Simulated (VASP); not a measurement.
# Si (I4/mmm) in VASP: notebook

Runs on Si. Level: LDA. Tasks: single point.

Everything below comes from runs of VASP 6.6.1. Logs are shortened: lines on timing, memory, paths and dates and some standing lists are left out, and cuts for length are marked.

## Step 1: The cell of the first run

The structure is tetragonal, space group I4/mmm (No. 139). Conventional cell: a = 3.384 Å, b = 3.384 Å, c = 2.535 Å, α = 90.00°, β = 90.00°, γ = 90.00°. Within 3.4 Å of Si (site symmetry 4/mmm) lie 14 Si at 2.54 to 3.38 Å.

## Step 2: Single point, LDA (strain +0.040 along x and y, -0.040 along z)

File INCAR:

```
SYSTEM = Si
PREC     = Accurate       ! precision mode
ENCUT    = 500            ! plane-wave cutoff, eV
EDIFF    = 1E-6           ! SCF threshold, eV
ISMEAR   = 0              ! smearing method
SIGMA    = 0.15           ! smearing width, eV
LREAL    = .False.        ! projectors in reciprocal space
LASPH    = .True.         ! aspherical terms in the spheres
NELM     = 120            ! most SCF steps
ALGO     = Normal         ! electronic algorithm
ISIF     = 2              ! what is computed and relaxed
LWAVE    = .False.        ! write WAVECAR
LCHARG   = .False.        ! write CHGCAR
NBANDS   = 8              ! bands
GGA_COMPAT= .False.
```

File KPOINTS:

```
Automatic mesh
0
Gamma
  22 22 22
  0 0 0
```

File POSCAR:

```
Si
1.0
   -1.6919915272      1.6919915272      1.2675166560
    1.6919915272     -1.6919915272      1.2675166560
    1.6919915272      1.6919915272     -1.2675166560
Si
1
Direct
    0.0000000000      0.0000000000      0.0000000000
```

Potentials or basis: VASP PAW LDA potentials, release 64 (Si).

Run with:

```bash
$ cat potpaw_LDA.64/Si/POTCAR > POTCAR
$ mpirun -np 1 vasp_std > vasp.out
```

OUTCAR:

```text
SYSTEM = Si
   PREC = Accurate
   ENCUT = 500
   EDIFF = 1E-6
   ISMEAR = 0
   LREAL = .False.
   LASPH = .True.
   NELM = 120
   ISIF = 2

 ion  position               nearest neighbor table
   1  0.000  0.000  0.000-

  LATTYP: Found a body centered tetragonal cell.
 ALAT       =     3.3839830544
 C/A-ratio  =     0.7491270705

  Lattice vectors:

 A1 = (  -1.6919915272,   1.6919915272,   1.2675166560)
 A2 = (   1.6919915272,  -1.6919915272,   1.2675166560)
 A3 = (   1.6919915272,   1.6919915272,  -1.2675166560)

Analysis of symmetry for initial positions (statically):
=====================================================================
 Subroutine PRICEL returns:
 Original cell was already a primitive cell.

 Routine SETGRP: Setting up the symmetry group for a
 body centered tetragonal supercell.

 Subroutine GETGRP returns: Found 16 space group operations
 (whereof 16 operations were pure point group operations)
 out of a pool of 16 trial point group operations.

The static configuration has the point symmetry D_4h.

Analysis of symmetry for dynamics (positions and initial velocities):
=====================================================================
 Subroutine PRICEL returns:
 Original cell was already a primitive cell.

 Routine SETGRP: Setting up the symmetry group for a
 body centered tetragonal supercell.

 Subroutine GETGRP returns: Found 16 space group operations
 (whereof 16 operations were pure point group operations)
 out of a pool of 16 trial point group operations.

The dynamic configuration has the point symmetry D_4h.

 Subroutine INISYM returns: Found 16 space group operations
 (whereof 16 operations are pure point group operations),
 and found     1 'primitive' translations

----------------------------------------------------------------------------------------

                                     Primitive cell

  volume of cell :      14.5148

  direct lattice vectors                    reciprocal lattice vectors
    -1.691991527  1.691991527  1.267516656     0.000000000  0.295509754  0.394472134
     1.691991527 -1.691991527  1.267516656     0.295509754  0.000000000  0.394472134
     1.691991527  1.691991527 -1.267516656     0.295509754  0.295509754  0.000000000

  length of vectors
     2.707816303  2.707816303  2.707816303     0.492883636  0.492883636  0.417913902

[... 72 lines left out ...]
   ISPIN  =      1    spin polarized calculation?
   LNONCOLLINEAR =      F non collinear calculations
   LSORBIT =      F    spin-orbit coupling
   LASPH  =      T    aspherical Exc in radial PAW
   ENCUT  =  500.0 eV  36.75 Ry    6.06 a.u.   4.94  4.94  4.94*2*pi/ulx,y,z
   NELM   =    120;   NELMIN=  2; NELMDL= -5     # of ELM steps
   EDIFF  = 0.1E-05   stopping-criterion for ELM
   LREAL  =      F    real-space projection
[... 7 lines left out ...]
   TEBEG  =    0.0;   TEEND  =   0.0 temperature during run
   PSTRESS=    0.0 pullay stress
   NELECT =       4.0000    total number of electrons
   NUPDOWN=      -1.0000    fix difference up-down
   EMIN   =  10.00;   EMAX   =-10.00  energy-range for DOS
   EFERMI =   0.00;   METHOD = LEGACY
   ISMEAR =     0;   SIGMA  =   0.15  broadening in eV -4-tet -1-fermi 0-gaus
   EFERMI_NEDOS =   21; number of points for ismear=-14 and -15
   IALGO  =     38    algorithm
   IMIX   =      4    mixing-type and parameters
     AMIX     =   0.40;   BMIX     =  1.00
     AMIX_MAG =   1.60;   BMIX_MAG =  1.00
  volume/ion in A,a.u.               =      14.51        97.95
  Fermi-wavevector in a.u.,A,eV,Ry     =   1.065348  2.013216 15.442154  1.134966
  Thomas-Fermi vector in A             =   2.200897
   LORBIT       =      0    0 simple, 1 ext, 2 COOP (PROOUT), +10 PAW based schemes
   GGA     = CA    functional components
   LHFCALC =     F    Hartree Fock is set to
   AEXX    =    0.0000 exact exchange contribution
   IVDW    =     0    specifies the selected vdW correction
   LEPSILON=     F    determine dielectric tensor
   LRPA    =     F    only Hartree local field effects (RPA)
 non-spin polarized calculation
 Gauss-broadening in eV      SIGMA  =   0.15
  energy-cutoff  :      500.00
  volume of cell :       14.51
 maximum number of plane-waves:       392
   NGX =  9   NGY =  9   NGZ =  9

 number of electron       4.0000000 magnetization

 Free energy of the ion-electron system (eV)
  ---------------------------------------------------
  ext. energy  EPLUGINS =         0.00000000
  ---------------------------------------------------
  free energy    TOTEN  =        -5.55400850 eV

  energy without entropy =       -5.54905678  energy(sigma->0) =       -5.55153264

 E-fermi :  10.0324     XC(G=0): -11.2282

 val. band max:       10.0289716353   @ k =  -0.1818   0.4545   0.0909
 cond. band min:      10.0331234056   @ k =   0.4091   0.2273   0.1818
 fundamental gap:      0.0041517703
 Fermi energy:        10.0323821018

 k-point     1 :       0.0000    0.0000    0.0000
  band No.  band energies     occupation
      1      -4.3431      2.00000
      2      18.5482      0.00000
      3      18.6448      0.00000
      4      18.6448      0.00000
      5      21.5658      0.00000
      6      24.3799      0.00000
      7      26.4152      0.00000
      8      26.4152      0.00000
[... 243 lines left out ...]
 k-point    24 :      -0.4545    0.0455   -0.0000
  band No.  band energies     occupation
      1       1.9454      2.00000
      2       6.9881      2.00000
      3      13.5419      0.00000
      4      15.5469      0.00000
      5      17.1816      0.00000
      6      19.8390      0.00000
      7      27.7351      0.00000
      8      30.5839      0.00000

 [... further k-points ...]

------------------------ aborting loop because EDIFF is reached ----------------------------------------

  FORCE on cell =-STRESS in cart. coord.  units (eV):
  Direction    XX          YY          ZZ          XY          YZ          ZX
  --------------------------------------------------------------------------------------
  -------------------------------------------------------------------------------------
  Total       -0.3589606     -0.3589606      0.0030224      0.0000000      0.0000000      0.0000000
  in kB      -39.6229985    -39.6229985      0.3336172      0.0000000      0.0000000      0.0000000
  external PRESSURE =     -26.3041266 kB  Pullay stress =       0.0000000 kB

 VOLUME and BASIS-vectors are now :
 -----------------------------------------------------------------------------
  energy-cutoff  :      500.00
  volume of cell :       14.51
      direct lattice vectors                 reciprocal lattice vectors
    -1.691991527  1.691991527  1.267516656     0.000000000  0.295509754  0.394472134
     1.691991527 -1.691991527  1.267516656     0.295509754  0.000000000  0.394472134
     1.691991527  1.691991527 -1.267516656     0.295509754  0.295509754  0.000000000

 POSITION                                       TOTAL-FORCE (eV/Angst)
 -----------------------------------------------------------------------------------
      0.00000      0.00000      0.00000        -0.000000      0.000000      0.000000
 -----------------------------------------------------------------------------------
    total drift:                                0.000000      0.000000     -0.000000

  FREE ENERGIE OF THE ION-ELECTRON SYSTEM (eV)
  ---------------------------------------------------
  free  energy   TOTEN  =        -5.5540084964 eV

  energy  without entropy=       -5.5490567842  energy(sigma->0) =       -5.55153264
```

stdout:

```text
POSCAR found type information on POSCAR Si
 POSCAR found :  1 types and       1 ions
 scaLAPACK will be used
 LDA part: xc-table for (Slater(with rela. corr.)+CA(PZ))
 , standard interpolation
 POSCAR, INCAR and KPOINTS ok, starting setup
 FFT: planning ... GRIDC
 FFT: planning ... GRID_SOFT
 FFT: planning ... GRID
 WAVECAR not read
 entering main loop
```

Wall time 53 s (1 thread of Intel Xeon 8481C, shared host); peak memory 0.17 GiB.

Results:

```
Free energy            : -5.5540 eV
Pressure               : -2.6 GPa
Band gap on the k mesh : zero (bands 2 and 3 overlap by 11.93 eV)
```

Caveat: the cell differs from its parent crystal (strain +0.040 along x and y, -0.040 along z).

## Step 3: Single point, LDA (strain +0.000 along x and y, -0.080 along z)

File INCAR:

```
  ALGO = Normal
  EDIFF = 1E-6
  ENCUT = 500
  GGA = CA
  GGA_COMPAT = False
  ISIF = 2
  ISMEAR = 0
  LASPH = True
  LCHARG = False
  LREAL = False
  LWAVE = False
  NBANDS = 8
  NELM = 120
  PREC = Accurate
  SIGMA = 0.15
```

File KPOINTS:

```
k-points
0
Gamma
  22 22 22
```

File POSCAR:

```
Si
1.0
   -1.6269149300      1.6269149300      1.2147034620
    1.6269149300     -1.6269149300      1.2147034620
    1.6269149300      1.6269149300     -1.2147034620
Si
1
Direct
    0.0000000000      0.0000000000      0.0000000000
```

Potentials or basis: VASP PAW LDA potentials, release 64 (Si).

Run with:

```bash
$ cat potpaw_LDA.64/Si/POTCAR > POTCAR
$ mpirun -np 1 vasp_std > vasp.out
```

Run time: 55 s. Hardware: 1 thread of Intel Xeon 8481C, shared host; peak memory 0.17 GiB.

Results (log left out):

* Free energy: -5.5182 eV
* Pressure: 10.8 GPa
* Band gap on the k mesh: zero (bands 2 and 3 overlap by 12.90 eV)

Stress tensor (GPa, compression positive):
```
 7.63  0.00  0.00
 0.00  7.63  0.00
 0.00  0.00 17.24
```

Levels at points of the mesh, in eV from the Fermi level:
| k point | band 1 | band 2 | band 3 | band 4 | band 5 | band 6 |
| --- | --- | --- | --- | --- | --- | --- |
| (0.00, 0.00, 0.00) | -15.54 | 8.61 | 9.63 | 9.63 | 11.98 | 16.54 |
| (0.50, 0.00, 0.00) | -6.73 | -5.67 | 5.06 | 5.93 | 6.42 | 9.70 |
| (0.50, 0.50, 0.00) | -9.45 | -8.17 | 11.77 | 12.26 | 13.05 | 13.89 |
| (0.50, 0.50, 0.50) | -3.25 | -3.25 | -2.56 | 0.49 | 7.00 | 9.13 |

Caveat: the cell differs from its parent crystal (strain +0.000 along x and y, -0.080 along z); the stress differs along the axes, from 8 to 17 GPa.

## Step 4: Single point, LDA (strain -0.080 along x and y, -0.080 along z)

File INCAR:

```
SYSTEM = Si
PREC = Accurate
ENCUT = 500
EDIFF = 1E-6
ISMEAR = 0
SIGMA = 0.15
LREAL = .False.
LASPH = .True.
NELM = 120
ALGO = Normal
ISIF = 2
LWAVE = .False.
LCHARG = .True.
LELF = .True.
LVHAR = .True.
NBANDS = 8
GGA_COMPAT = .False.
```

File KPOINTS:

```
Automatic mesh
0
Gamma
  22 22 22
  0 0 0
```

File POSCAR:

```
Si
1.0
   -1.4967617356      1.4967617356      1.2147034620
    1.4967617356     -1.4967617356      1.2147034620
    1.4967617356      1.4967617356     -1.2147034620
Si
1
Direct
    0.0000000000      0.0000000000      0.0000000000
```

Run with:

```bash
$ cat potpaw_LDA.64/Si/POTCAR > POTCAR
$ mpirun -np 1 vasp_std > vasp.out
```

Wall time 55 s (1 thread of Intel Xeon 8481C, shared host); peak memory 0.16 GiB.

It converged, with:

```yaml
Free_energy: -5.2353 eV
Pressure: 43.4 GPa
Band_gap_on_the_k_mesh: zero (bands 2 and 3 overlap by 14.83 eV)
```

Stress tensor (GPa, compression positive):
```
43.31  0.00  0.00
 0.00 43.31  0.00
 0.00  0.00 43.68
```

Levels at points of the mesh, in eV from the Fermi level:
```tsv
k point	band 1	band 2	band 3	band 4	band 5	band 6
(0.00, 0.00, 0.00)	-17.20	10.15	12.90	12.90	14.27	16.91
(0.50, 0.00, 0.00)	-7.92	-6.60	6.22	6.23	8.08	11.34
(0.50, 0.50, 0.00)	-9.44	-9.17	11.67	12.38	13.23	14.85
(0.50, 0.50, 0.50)	-2.86	-2.86	-0.76	0.04	5.28	8.28
```

Caveat: the cell differs from its parent crystal (strain -0.080 along x and y, -0.080 along z); the cell stands under pressure.

## Step 5: Summary

| cell | gap on the mesh (eV) | pressure (GPa) |
| --- | --- | --- |
| a = 2.708 Å, angles 102.7, 102.7, 124.2°, 1 atom | none | -2.6 |
| a = 2.602 Å, angles 102.6, 102.6, 124.3°, 1 atom | none | 10.8 |
| a = 2.441 Å, angles 104.3, 104.3, 120.3°, 1 atom | none | 43.4 |

Alike in all rows: task single point; level LDA; potentials or basis VASP PAW LDA potentials, release 64 (Si); no spin polarisation; k mesh 22 × 22 × 22; cutoff (eV) 500; smearing gaussian 0.15 eV.

Caveats: the stress differs along the axes, from 8 to 17 GPa (at least some runs); the cell stands under pressure (at least some runs).

Absolute energies hang on the potentials; compare differences alone.
